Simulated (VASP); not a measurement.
Input of a VASP 6.6.1 run:

The input INCAR:

```
ALGO = Normal ; EDIFF = 1E-6
ENCUT = 600 ; GGA = CA
GGA_COMPAT = F ; ISIF = 2
ISMEAR = 1 ; LASPH = T
LCHARG = F ; LREAL = F
LWAVE = F ; NBANDS = 18
NELM = 120 ; PREC = Accurate
SIGMA = 0.01
```

The input KPOINTS:

```
k-points
0
Gamma
  8 8 8
```

POSCAR

```
Lu
1.0
   -1.9541070000      1.9541070000      1.9541070000
    1.9541070000     -1.9541070000      1.9541070000
    1.9541070000      1.9541070000     -1.9541070000
Lu
1
Direct
    0.0000000000      0.0000000000      0.0000000000
```

Potentials or basis: VASP PAW PBE potentials, release 64 (Lu).

Command:

```console
$ cat potpaw_PBE.64/Lu/POTCAR > POTCAR
$ mpirun -np 1 vasp_std > vasp.out
```

Task: Estimate the band gap on the k mesh.

Result: Zero (an odd number of electrons rules out a gap without spin polarisation).

Task: Predict the pressure.

Result: -5.0 GPa.

Caveat: the cell stands under tension; the PAW data sets were made with another functional, which shifts forces and pressure a little; spin-orbit coupling is left out, which moves the levels of the heavy elements.

The LDA single point behind this took 16 s of wall time on one MPI rank of Intel Xeon 8481C. The host was shared with other jobs.
